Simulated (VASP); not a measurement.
# W (Im-3m) in VASP: single point with PBE

Aim: the single point of W with PBE.

Everything below comes from runs of VASP 6.6.1. Logs are shortened: lines on timing, memory, paths and dates and some standing lists are left out, and cuts for length are marked.

**1. The cell of the first run**

Symmetry: Im-3m, No. 229, cubic system. Conventional cell: a = 3.165 Å, b = 3.165 Å, c = 3.165 Å, α = 90.00°, β = 90.00°, γ = 90.00°. Within 3.6 Å of W (site symmetry m-3m) lie 14 W at 2.74 to 3.16 Å.

**2. Single point, PBE**

Input file INCAR:

```
SYSTEM = W
  PREC = Accurate
  ENCUT = 500
  EDIFF = 1E-6
  ISMEAR = -1
  SIGMA = 0.1
  LREAL = .False.
  LASPH = .True.
  NELM = 120
  ALGO = Normal
  ISIF = 2
  LWAVE = .False.
  LCHARG = .False.
  GGA = PE
  NBANDS = 13
  GGA_COMPAT = .False.
```

Input file KPOINTS:

```
Automatic mesh
0
Gamma
  16 16 16
  0 0 0
```

Input file POSCAR:

```
W
1.0
   -1.5823450000      1.5823450000      1.5823450000
    1.5823450000     -1.5823450000      1.5823450000
    1.5823450000      1.5823450000     -1.5823450000
W
1
Direct
    0.0000000000      0.0000000000      0.0000000000
```

Potentials or basis: VASP PAW PBE potentials, release 64 (W_sv).

On the command line:

```
$ cat potpaw_PBE.64/W_sv/POTCAR > POTCAR
$ mpirun -np 1 vasp_std > vasp.out
```

OUTCAR:

```text
SYSTEM = W
   PREC = Accurate
   ENCUT = 500
   EDIFF = 1E-6
   ISMEAR = -1
   LREAL = .False.
   LASPH = .True.
   NELM = 120
   ISIF = 2
   GGA = PE

 ion  position               nearest neighbor table
   1  0.000  0.000  0.000-

  LATTYP: Found a body centered cubic cell.
 ALAT       =     3.1646900000

  Lattice vectors:

 A1 = (  -1.5823450000,   1.5823450000,   1.5823450000)
 A2 = (   1.5823450000,  -1.5823450000,   1.5823450000)
 A3 = (   1.5823450000,   1.5823450000,  -1.5823450000)

Analysis of symmetry for initial positions (statically):
=====================================================================
 Subroutine PRICEL returns:
 Original cell was already a primitive cell.

 Routine SETGRP: Setting up the symmetry group for a
 body centered cubic supercell.

 Subroutine GETGRP returns: Found 48 space group operations
 (whereof 48 operations were pure point group operations)
 out of a pool of 48 trial point group operations.

The static configuration has the point symmetry O_h .

Analysis of symmetry for dynamics (positions and initial velocities):
=====================================================================
 Subroutine PRICEL returns:
 Original cell was already a primitive cell.

 Routine SETGRP: Setting up the symmetry group for a
 body centered cubic supercell.

 Subroutine GETGRP returns: Found 48 space group operations
 (whereof 48 operations were pure point group operations)
 out of a pool of 48 trial point group operations.

The dynamic configuration has the point symmetry O_h .

 Subroutine INISYM returns: Found 48 space group operations
 (whereof 48 operations are pure point group operations),
 and found     1 'primitive' translations

----------------------------------------------------------------------------------------

                                     Primitive cell

  volume of cell :      15.8476

  direct lattice vectors                    reciprocal lattice vectors
    -1.582345000  1.582345000  1.582345000     0.000000000  0.315986716  0.315986716
     1.582345000 -1.582345000  1.582345000     0.315986716  0.000000000  0.315986716
     1.582345000  1.582345000 -1.582345000     0.315986716  0.315986716  0.000000000

  length of vectors
     2.740701935  2.740701935  2.740701935     0.446872699  0.446872699  0.446872699

  position of ions in fractional coordinates (direct lattice)
     0.000000000  0.000000000  0.000000000

  ion indices of the primitive-cell ions
   primitive index   ion index
                 1           1

----------------------------------------------------------------------------------------

 KPOINTS: Automatic mesh

Automatic generation of k-mesh.
 Grid dimensions read from file:
 generate k-points for:   16   16   16

 Generating k-lattice:

  Cartesian coordinates                     Fractional coordinates (reciprocal lattice)
     0.000000000  0.019749170  0.019749170     0.062500000  0.000000000  0.000000000
     0.019749170  0.000000000  0.019749170     0.000000000  0.062500000  0.000000000
     0.019749170  0.019749170  0.000000000     0.000000000  0.000000000  0.062500000

  Length of vectors
     0.027929544  0.027929544  0.027929544

  Shift w.r.t. Gamma in fractional coordinates (k-lattice)
     0.000000000  0.000000000  0.000000000

 Subroutine IBZKPT returns following result:
 ===========================================

 Found    145 irreducible k-points:

 Following reciprocal coordinates:
            Coordinates               Weight
  0.000000  0.000000  0.000000      1.000000
  0.062500  0.000000  0.000000     12.000000
  0.125000  0.000000  0.000000     12.000000
  0.187500  0.000000  0.000000     12.000000
  0.250000  0.000000  0.000000     12.000000
  0.312500  0.000000  0.000000     12.000000
[... 16 lines left out ...]
  0.187500  0.187500  0.000000     24.000000
  0.250000  0.187500 -0.000000     48.000000
 [... further k-points ...]
   k-points           NKPTS =    145   k-points in BZ     NKDIM =    145   number of bands    NBANDS=     13
   number of dos      NEDOS =    301   number of ions     NIONS =      1
   total plane-waves  NPLWV =   8000
   dimension x,y,z NGX =    20 NGY =   20 NGZ =   20
   dimension x,y,z NGXF=    40 NGYF=   40 NGZF=   40
   ions per type =               1
   NGX,Y,Z   is equivalent  to a cutoff of  12.13, 12.13, 12.13 a.u.
   NGXF,Y,Z  is equivalent  to a cutoff of  24.26, 24.26, 24.26 a.u.
 SYSTEM =  W
   PREC   = accura    normal or accurate (medium, high low for compatibility)
   ISTART =      0    job   : 0-new  1-cont  2-samecut
   ICHARG =      2    charge: 1-file 2-atom 10-const
   ISPIN  =      1    spin polarized calculation?
   LNONCOLLINEAR =      F non collinear calculations
   LSORBIT =      F    spin-orbit coupling
   LASPH  =      T    aspherical Exc in radial PAW
   ENCUT  =  500.0 eV  36.75 Ry    6.06 a.u.   5.00  5.00  5.00*2*pi/ulx,y,z
   NELM   =    120;   NELMIN=  2; NELMDL= -5     # of ELM steps
   EDIFF  = 0.1E-05   stopping-criterion for ELM
   LREAL  =      F    real-space projection
   EDIFFG = 0.1E-04   stopping-criterion for IOM
   NSW    =      0    number of steps for IOM
   IBRION =     -1    ionic relax: 0-MD 1-quasi-New 2-CG
   NFREE  =      0    steps in history (QN), initial steepest desc. (CG)
   ISIF   =      2    stress and relaxation
   ISYM   =      2    0-nonsym 1-usesym 2-fastsym
   POTIM  = 0.5000    time-step for ionic-motion
   TEBEG  =    0.0;   TEEND  =   0.0 temperature during run
   PSTRESS=    0.0 pullay stress
   NELECT =      14.0000    total number of electrons
   NUPDOWN=      -1.0000    fix difference up-down
   EMIN   =  10.00;   EMAX   =-10.00  energy-range for DOS
   EFERMI =   0.00;   METHOD = LEGACY
   ISMEAR =    -1;   SIGMA  =   0.10  broadening in eV -4-tet -1-fermi 0-gaus
   EFERMI_NEDOS =   21; number of points for ismear=-14 and -15
   IALGO  =     38    algorithm
   IMIX   =      4    mixing-type and parameters
     AMIX     =   0.40;   BMIX     =  1.00
     AMIX_MAG =   1.60;   BMIX_MAG =  1.00
  volume/ion in A,a.u.               =      15.85       106.94
  Fermi-wavevector in a.u.,A,eV,Ry     =   1.570832  2.968442 33.572544  2.467512
  Thomas-Fermi vector in A             =   2.672506
   LORBIT       =      0    0 simple, 1 ext, 2 COOP (PROOUT), +10 PAW based schemes
   GGA     = PE    functional components
   LHFCALC =     F    Hartree Fock is set to
   AEXX    =    0.0000 exact exchange contribution
   IVDW    =     0    specifies the selected vdW correction
   LEPSILON=     F    determine dielectric tensor
   LRPA    =     F    only Hartree local field effects (RPA)
 non-spin polarized calculation
  energy-cutoff  :      500.00
  volume of cell :       15.85
 maximum number of plane-waves:       420
   NGX =  9   NGY =  9   NGZ =  9

 number of electron      14.0000004 magnetization

 Free energy of the ion-electron system (eV)
  ---------------------------------------------------
  ext. energy  EPLUGINS =         0.00000000
  ---------------------------------------------------
  free energy    TOTEN  =       -12.95940313 eV

  energy without entropy =      -12.94473836  energy(sigma->0) =      -12.95207074

 E-fermi :  11.4579     XC(G=0): -13.6419

 val. band max:       11.4218206318   @ k =  -0.3125   0.3125   0.2500
 cond. band min:      11.4582532604   @ k =  -0.1250   0.1875   0.0625
 fundamental gap:      0.0364326286
 Fermi energy:        11.4578796434

 k-point     1 :       0.0000    0.0000    0.0000
  band No.  band energies     occupation
      1     -62.7326      2.00000
      2     -26.2944      2.00000
      3     -26.2944      2.00000
      4     -26.2944      2.00000
      5       1.8084      2.00000
      6      10.2195      1.99999
      7      10.2195      1.99999
      8      10.2195      1.99999
      9      13.7111      0.00000
     10      13.7111      0.00000
     11      25.9647      0.00000
     12      25.9647      0.00000
     13      25.9647      0.00000

 k-point     2 :       0.0625    0.0000    0.0000
  band No.  band energies     occupation
      1     -62.7276      2.00000
      2     -26.3475      2.00000
      3     -26.3110      2.00000
      4     -26.2947      2.00000
      5       1.9978      2.00000
      6      10.1039      2.00000
      7      10.1928      1.99999
      8      10.4021      1.99995
      9      13.5268      0.00000
     10      13.7121      0.00000
     11      26.1268      0.00000
     12      26.2869      0.00000
     13      26.4303      0.00000

 k-point     3 :       0.1250    0.0000    0.0000
  band No.  band energies     occupation
      1     -62.7131      2.00000
      2     -26.4968      2.00000
      3     -26.3578      2.00000
      4     -26.2954      2.00000
      5       2.5389      2.00000
      6       9.7913      2.00000
      7      10.0714      2.00000
      8      10.9427      1.98848
      9      13.1687      0.00000
     10      13.7267      0.00000
     11      26.5089      0.00000
     12      27.2166      0.00000
     13      27.5630      0.00000
[... 305 lines left out ...]
 k-point    23 :       0.1875    0.1875    0.0000
  band No.  band energies     occupation
      1     -62.6340      2.00000
      2     -27.1805      2.00000
      3     -26.6080      2.00000
      4     -26.3888      2.00000
      5       5.5148      2.00000
      6       8.5810      2.00000
      7       8.9474      2.00000
      8      12.7563      0.00000
      9      14.4698      0.00000
     10      15.1793      0.00000
     11      25.3782      0.00000
     12      27.7060      0.00000
     13      29.9810      0.00000

 k-point    24 :       0.2500    0.1875   -0.0000
  band No.  band energies     occupation
      1     -62.6137      2.00000
      2     -27.3088      2.00000
      3     -26.7164      2.00000
      4     -26.4059      2.00000
      5       6.0971      2.00000
      6       8.3140      2.00000
      7       9.1270      2.00000
      8      13.0210      0.00000
      9      14.5641      0.00000
     10      16.7607      0.00000
     11      23.9228      0.00000
     12      26.7004      0.00000
     13      28.6051      0.00000

 [... further k-points ...]

------------------------ aborting loop because EDIFF is reached ----------------------------------------

  FORCE on cell =-STRESS in cart. coord.  units (eV):
  Direction    XX          YY          ZZ          XY          YZ          ZX
  --------------------------------------------------------------------------------------
  -------------------------------------------------------------------------------------
  Total        0.5974862      0.5974862      0.5974862      0.0000000      0.0000000      0.0000000
  in kB       60.4052884     60.4052884     60.4052884      0.0000000      0.0000000      0.0000000
  external PRESSURE =      60.4052884 kB  Pullay stress =       0.0000000 kB

 VOLUME and BASIS-vectors are now :
 -----------------------------------------------------------------------------
  energy-cutoff  :      500.00
  volume of cell :       15.85
      direct lattice vectors                 reciprocal lattice vectors
    -1.582345000  1.582345000  1.582345000     0.000000000  0.315986716  0.315986716
     1.582345000 -1.582345000  1.582345000     0.315986716  0.000000000  0.315986716
     1.582345000  1.582345000 -1.582345000     0.315986716  0.315986716  0.000000000

 POSITION                                       TOTAL-FORCE (eV/Angst)
 -----------------------------------------------------------------------------------
      0.00000      0.00000      0.00000         0.000000      0.000000      0.000000
 -----------------------------------------------------------------------------------
    total drift:                                0.000000     -0.000000      0.000000

  FREE ENERGIE OF THE ION-ELECTRON SYSTEM (eV)
  ---------------------------------------------------
  free  energy   TOTEN  =       -12.9594031286 eV

  energy  without entropy=      -12.9447383590  energy(sigma->0) =      -12.95207074
```

It took 27 s on 1 thread of Intel Xeon 8259CL, shared host; peak memory 0.14 GiB.

Results:

| Quantity | Value |
| --- | --- |
| Free energy | -12.9594 eV |
| Pressure | 6.0 GPa |
| Band gap on the k mesh | zero (bands 7 and 8 overlap by 6.40 eV) |

Caveat: the cell stands under pressure; spin-orbit coupling is left out, which moves the levels of the heavy elements.

The gap in the log of VASP goes by the Fermi energy; the results here count the filled bands.